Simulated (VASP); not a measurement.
# GaAs in VASP: further runs, part 2 of 2

VASP 6.6.1.

## (3) Single point, LDA

This run uses another cell than the first one.

Contents of INCAR:

```
PREC = Accurate
ENCUT = 400
EDIFF = 1E-6
ISMEAR = 0
SIGMA = 0.02
LREAL = False
LASPH = True
NELM = 120
ALGO = Normal
ISIF = 2
LWAVE = False
LCHARG = False
LDIPOL = True
IDIPOL = 3
DIPOL = 0.5 0.5 0.500
GGA = CA
NBANDS = 16
GGA_COMPAT = False
NELMDL = -8
```

Contents of KPOINTS:

```
Automatic mesh
0
Gamma
  12 12 1
```

Contents of POSCAR:

```
GaAs
1.0
    4.0870000000      0.0000000000      0.0000000000
   -2.0435000000      3.5394458253      0.0000000000
    0.0000000000      0.0000000000     28.0000000000
Ga As
1 1
Direct
    0.3333333333      0.6666666667      0.5025535714
    0.6666666667      0.3333333333      0.4974464286
```

Potentials or basis: VASP PAW LDA potentials, release 64 (Ga_d, As).

Started as:

```sh
cat potpaw_LDA.64/Ga_d/POTCAR potpaw_LDA.64/As/POTCAR > POTCAR
mpirun -np 1 vasp_std > vasp.out
```

OUTCAR:

```text
PREC = Accurate
   ENCUT = 400
   EDIFF = 1E-6
   ISMEAR = 0
   LREAL = False
   LASPH = True
   NELM = 120
   ISIF = 2
   GGA = CA
   NELMDL = -8

 ion  position               nearest neighbor table
   1  0.333  0.667  0.503-   2 2.36   2 2.36   2 2.36
   2  0.667  0.333  0.497-   1 2.36   1 2.36   1 2.36

  LATTYP: Found a hexagonal cell.
 ALAT       =     4.0870000000
 C/A-ratio  =     6.8509909469

  Lattice vectors:

 A1 = (   4.0870000000,   0.0000000000,   0.0000000000)
 A2 = (  -2.0435000000,   3.5394458253,   0.0000000000)
 A3 = (   0.0000000000,   0.0000000000,  28.0000000000)

Analysis of symmetry for initial positions (statically):
=====================================================================
 Subroutine PRICEL returns:
 Original cell was already a primitive cell.

 Routine SETGRP: Setting up the symmetry group for a
 hexagonal supercell.

 Subroutine GETGRP returns: Found  6 space group operations
 (whereof  6 operations were pure point group operations)
 out of a pool of 24 trial point group operations.

The static configuration has the point symmetry C_3v.

Analysis of symmetry for dynamics (positions and initial velocities):
=====================================================================
 Subroutine PRICEL returns:
 Original cell was already a primitive cell.

 Routine SETGRP: Setting up the symmetry group for a
 hexagonal supercell.

 Subroutine GETGRP returns: Found  6 space group operations
 (whereof  6 operations were pure point group operations)
 out of a pool of 24 trial point group operations.

The dynamic configuration has the point symmetry C_3v.

 Subroutine INISYM returns: Found  6 space group operations
 (whereof  6 operations are pure point group operations),
 and found     1 'primitive' translations

----------------------------------------------------------------------------------------

                                     Primitive cell

  volume of cell :     405.0400

  direct lattice vectors                    reciprocal lattice vectors
     4.087000000  0.000000000  0.000000000     0.244678248  0.141265052  0.000000000
    -2.043500000  3.539445825  0.000000000     0.000000000  0.282530105  0.000000000
     0.000000000  0.000000000 28.000000000     0.000000000  0.000000000  0.035714286

  length of vectors
     4.087000000  4.087000000 28.000000000     0.282530105  0.282530105  0.035714286

  position of ions in fractional coordinates (direct lattice)
     0.333333333  0.666666667  0.502553571
     0.666666667  0.333333333  0.497446429

  ion indices of the primitive-cell ions
   primitive index   ion index
                 1           1
                 2           2

----------------------------------------------------------------------------------------

 KPOINTS: Automatic mesh

Automatic generation of k-mesh.
 Grid dimensions read from file:
 generate k-points for:   12   12    1

 Generating k-lattice:

  Cartesian coordinates                     Fractional coordinates (reciprocal lattice)
     0.020389854  0.011772088  0.000000000     0.083333333  0.000000000  0.000000000
     0.000000000  0.023544175  0.000000000     0.000000000  0.083333333  0.000000000
     0.000000000  0.000000000  0.035714286     0.000000000  0.000000000  1.000000000

  Length of vectors
     0.023544175  0.023544175  0.035714286

  Shift w.r.t. Gamma in fractional coordinates (k-lattice)
     0.000000000  0.000000000  0.000000000

 Subroutine IBZKPT returns following result:
 ===========================================

 Found     19 irreducible k-points:

 Following reciprocal coordinates:
            Coordinates               Weight
  0.000000  0.000000  0.000000      1.000000
  0.083333  0.000000  0.000000      6.000000
  0.166667  0.000000  0.000000      6.000000
  0.250000  0.000000  0.000000      6.000000
  0.333333  0.000000  0.000000      6.000000
  0.416667  0.000000  0.000000      6.000000
[... 11 lines left out ...]
  0.333333  0.250000  0.000000     12.000000
  0.333333  0.333333  0.000000      2.000000
   k-points           NKPTS =     19   k-points in BZ     NKDIM =     19   number of bands    NBANDS=     16
   number of dos      NEDOS =    301   number of ions     NIONS =      2
   total plane-waves  NPLWV = 150528
   dimension x,y,z NGX =    28 NGY =   28 NGZ =  192
   dimension x,y,z NGXF=    56 NGYF=   56 NGZF=  384
   ions per type =               1   1
   NGX,Y,Z   is equivalent  to a cutoff of  11.39, 11.39, 11.40 a.u.
   NGXF,Y,Z  is equivalent  to a cutoff of  22.78, 22.78, 22.80 a.u.
 SYSTEM =  unknown system
   PREC   = accura    normal or accurate (medium, high low for compatibility)
   ISTART =      0    job   : 0-new  1-cont  2-samecut
   ICHARG =      2    charge: 1-file 2-atom 10-const
   ISPIN  =      1    spin polarized calculation?
   LNONCOLLINEAR =      F non collinear calculations
   LSORBIT =      F    spin-orbit coupling
   LASPH  =      T    aspherical Exc in radial PAW
   ENCUT  =  400.0 eV  29.40 Ry    5.42 a.u.   6.66  6.66 45.66*2*pi/ulx,y,z
   NELM   =    120;   NELMIN=  2; NELMDL= -8     # of ELM steps
   EDIFF  = 0.1E-05   stopping-criterion for ELM
   LREAL  =      F    real-space projection
   EDIFFG = 0.1E-04   stopping-criterion for IOM
   NSW    =      0    number of steps for IOM
   IBRION =     -1    ionic relax: 0-MD 1-quasi-New 2-CG
   NFREE  =      0    steps in history (QN), initial steepest desc. (CG)
   ISIF   =      2    stress and relaxation
   ISYM   =      2    0-nonsym 1-usesym 2-fastsym
   POTIM  = 0.5000    time-step for ionic-motion
   TEBEG  =    0.0;   TEEND  =   0.0 temperature during run
   PSTRESS=    0.0 pullay stress
   NELECT =      18.0000    total number of electrons
   NUPDOWN=      -1.0000    fix difference up-down
   EMIN   =  10.00;   EMAX   =-10.00  energy-range for DOS
   EFERMI =   0.00;   METHOD = LEGACY
   ISMEAR =     0;   SIGMA  =   0.02  broadening in eV -4-tet -1-fermi 0-gaus
   EFERMI_NEDOS =   21; number of points for ismear=-14 and -15
   IALGO  =     38    algorithm
   IMIX   =      4    mixing-type and parameters
     AMIX     =   0.40;   BMIX     =  1.00
     AMIX_MAG =   1.60;   BMIX_MAG =  1.00
  volume/ion in A,a.u.               =     202.52      1366.67
  Fermi-wavevector in a.u.,A,eV,Ry     =   0.579873  1.095801  4.574998  0.336253
  Thomas-Fermi vector in A             =   1.623755
   LORBIT       =      0    0 simple, 1 ext, 2 COOP (PROOUT), +10 PAW based schemes
   GGA     = CA    functional components
   LHFCALC =     F    Hartree Fock is set to
   AEXX    =    0.0000 exact exchange contribution
   IVDW    =     0    specifies the selected vdW correction
   LEPSILON=     F    determine dielectric tensor
   LRPA    =     F    only Hartree local field effects (RPA)
 non-spin polarized calculation
 Gauss-broadening in eV      SIGMA  =   0.02
  energy-cutoff  :      400.00
  volume of cell :      405.04
 maximum number of plane-waves:      7423
 NGX is ok and might be reduce to    28
   NGX = 13   NGY = 13   NGZ = 91

 dipolmoment           0.000000      0.000000      0.000001 electrons x Angstroem

 number of electron      18.0000006 magnetization

 dipolmoment           0.000000      0.000000     -0.014594 electrons x Angstroem

 Free energy of the ion-electron system (eV)
  ---------------------------------------------------
  ext. energy  EPLUGINS =         0.00000000
  ---------------------------------------------------
  free energy    TOTEN  =        -8.44236163 eV

  energy without entropy =       -8.44220491  energy(sigma->0) =       -8.44228327

 E-fermi :  -4.4046     XC(G=0):  -1.6016

 val. band max:       -4.5377190689   @ k =   0.3333   0.2500   0.0000
 cond. band min:      -4.4046404301   @ k =   0.3333   0.3333   0.0000
 fundamental gap:      0.1330786388
 Fermi energy:        -4.4046404302

 k-point     1 :       0.0000    0.0000    0.0000
  band No.  band energies     occupation
      1     -19.5523      2.00000
      2     -19.4582      2.00000
      3     -19.4582      2.00000
      4     -19.3975      2.00000
      5     -19.3975      2.00000
      6     -15.9788      2.00000
[... 338 lines left out ...]
      3     -19.4171      2.00000
      4     -19.4086      2.00000
      5     -19.4006      2.00000
      6     -14.3716      2.00000
[... 8 lines left out ...]
     15       3.2447      0.00000
     16       3.7669      0.00000

------------------------ aborting loop because EDIFF is reached ----------------------------------------

 vacuum level on the upper side and lower side of the slab       (xc-potential included)        -0.096         0.083

  FORCE on cell =-STRESS in cart. coord.  units (eV):
  Direction    XX          YY          ZZ          XY          YZ          ZX
  --------------------------------------------------------------------------------------
  -------------------------------------------------------------------------------------
  Total       -1.5534503     -1.5534503     -0.0398827      0.0000000      0.0000000      0.0000000
  in kB       -6.1448319     -6.1448319     -0.1577601      0.0000000      0.0000000      0.0000000
  external PRESSURE =      -4.1491413 kB  Pullay stress =       0.0000000 kB

 VOLUME and BASIS-vectors are now :
 -----------------------------------------------------------------------------
  energy-cutoff  :      400.00
  volume of cell :      405.04
      direct lattice vectors                 reciprocal lattice vectors
     4.087000000  0.000000000  0.000000000     0.244678248  0.141265052  0.000000000
    -2.043500000  3.539445825  0.000000000     0.000000000  0.282530105  0.000000000
     0.000000000  0.000000000 28.000000000     0.000000000  0.000000000  0.035714286

 POSITION                                       TOTAL-FORCE (eV/Angst)
 -----------------------------------------------------------------------------------
     -0.00000      2.35963     14.07150        -0.000000      0.000000      0.144962
      2.04350      1.17982     13.92850         0.000000      0.000000     -0.144962
 -----------------------------------------------------------------------------------
    total drift:                               -0.000001     -0.000000      0.000255

  FREE ENERGIE OF THE ION-ELECTRON SYSTEM (eV)
  ---------------------------------------------------
  free  energy   TOTEN  =        -8.4423616317 eV

  energy  without entropy=       -8.4422049124  energy(sigma->0) =       -8.44228327

 vacuum level on the upper side and lower side of the slab         0.913         1.096
```

OSZICAR:

```text
N       E                     dE             d eps       ncg     rms          rms(c)
DAV:   1     0.699930614092E+02    0.69993E+02   -0.62537E+03   760   0.642E+02
DAV:   2    -0.187852119418E+01   -0.71872E+02   -0.69970E+02   768   0.155E+02
DAV:   3    -0.854247199523E+01   -0.66640E+01   -0.66345E+01   808   0.489E+01
[... 16 lines left out ...]
DAV:  20    -0.844233486399E+01   -0.35992E-04   -0.24337E-06   568   0.630E-03    0.110E-03
DAV:  21    -0.844235178425E+01   -0.16920E-04   -0.97327E-07   616   0.500E-03    0.522E-04
DAV:  22    -0.844235675543E+01   -0.49712E-05   -0.14532E-07   568   0.150E-03    0.548E-04
DAV:  23    -0.844236104908E+01   -0.42936E-05   -0.16569E-07   592   0.136E-03    0.233E-04
DAV:  24    -0.844236163174E+01   -0.58266E-06   -0.10441E-08   672   0.610E-04
   1 F= -.84423616E+01 E0= -.84422833E+01  d E =-.156719E-03
```

stdout:

```text
POSCAR found type information on POSCAR GaAs
 POSCAR found :  2 types and       2 ions
 scaLAPACK will be used
 LDA part: xc-table for (Slater(with rela. corr.)+CA(PZ))
 , standard interpolation
 POSCAR, INCAR and KPOINTS ok, starting setup
 FFT: planning ... GRIDC
 FFT: planning ... GRID_SOFT
 FFT: planning ... GRID
 WAVECAR not read
 entering main loop
```

Wall time 90 s (1 thread of Intel Xeon (Emerald Rapids), shared host); peak memory 0.34 GiB.

Results:

```
Free energy            : -8.4424 eV
Largest force          : 0.145 eV/Å
Band gap on the k mesh : zero (bands 9 and 10 overlap by 0.18 eV)
```

Forces on the atoms (eV/Å):
```
Ga   0.000  0.000  0.145
As   0.000  0.000 -0.145
```

## (4) Single point, LDA

This run uses another cell than the first one.

Contents of INCAR:

```
PREC = Accurate
ENCUT = 400
EDIFF = 1E-6
ISMEAR = 0
SIGMA = 0.02
LREAL = F
LASPH = T
NELM = 120
ALGO = Normal
ISIF = 2
LWAVE = F
LCHARG = F
LDIPOL = T
IDIPOL = 3
DIPOL = 0.5 0.5 0.500
GGA = CA
NBANDS = 16
GGA_COMPAT = F
NELMDL = -8
```

Contents of KPOINTS:

```
regular mesh
0
Gamma
  12 12 1
```

Contents of POSCAR:

```
GaAs
1.0
    4.0240000000      0.0000000000      0.0000000000
   -2.0120000000      3.4848862248      0.0000000000
    0.0000000000      0.0000000000     28.0000000000
Ga As
1 1
Direct
    0.3333333333      0.6666666667      0.5051071429
    0.6666666667      0.3333333333      0.4948928571
```

Started as:

```sh
cat potpaw_LDA.64/Ga_d/POTCAR potpaw_LDA.64/As/POTCAR > POTCAR
mpirun -np 1 vasp_std > vasp.out
```

Wall time 2.4 min (1 thread of Intel Xeon 8481C, shared host); peak memory 0.34 GiB.

The run converged. Its results:

| Quantity | Value |
| --- | --- |
| Free energy | -8.5054 eV |
| Largest force | 0.245 eV/Å |
| Band gap on the k mesh | 0.37 eV (least direct gap 1.05 eV) |

Forces on the atoms (eV/Å):
```
Ga   0.000  0.000  0.245
As   0.000  0.000 -0.245
```

Levels at points of the mesh, in eV from the valence-band top:
| k point | band 7 | band 8 | band 9 | band 10 | band 11 | band 12 |
| --- | --- | --- | --- | --- | --- | --- |
| (0.00, 0.00, 0.00) | -2.31 | -0.68 | -0.68 | 0.37 | 3.91 | 4.62 |
| (0.50, 0.00, 0.00) | -6.51 | -2.16 | -0.45 | 1.66 | 2.25 | 6.74 |

Caveat: semilocal functionals underestimate gaps, and a narrow one can read as zero.

## (5) Summary

```tsv
cell	gap on the mesh (eV)	largest force (eV/Å)
a = 3.706, b = 3.706, c = 28.000 Å, angles 90.0, 90.0, 120.0°, 2 atoms, atomic positions A	0.99	0.16
a = 4.087, b = 4.087, c = 28.000 Å, angles 90.0, 90.0, 120.0°, 2 atoms, atomic positions B	none	0.14
a = 4.024, b = 4.024, c = 28.000 Å, angles 90.0, 90.0, 120.0°, 2 atoms, atomic positions C	0.37	0.24
```

Alike in all rows: task single point; level LDA; potentials or basis VASP PAW LDA potentials, release 64 (Ga_d, As); no spin polarisation; k mesh 12 × 12 × 1; cutoff (eV) 400; smearing gaussian 0.02 eV.

Caveats: semilocal functionals underestimate gaps, and a narrow one can read as zero (at least some runs).

Total energies depend on the potentials used, so only differences within one code and one set of settings carry meaning.

The gap in the log of VASP goes by the Fermi energy; the results here count the filled bands.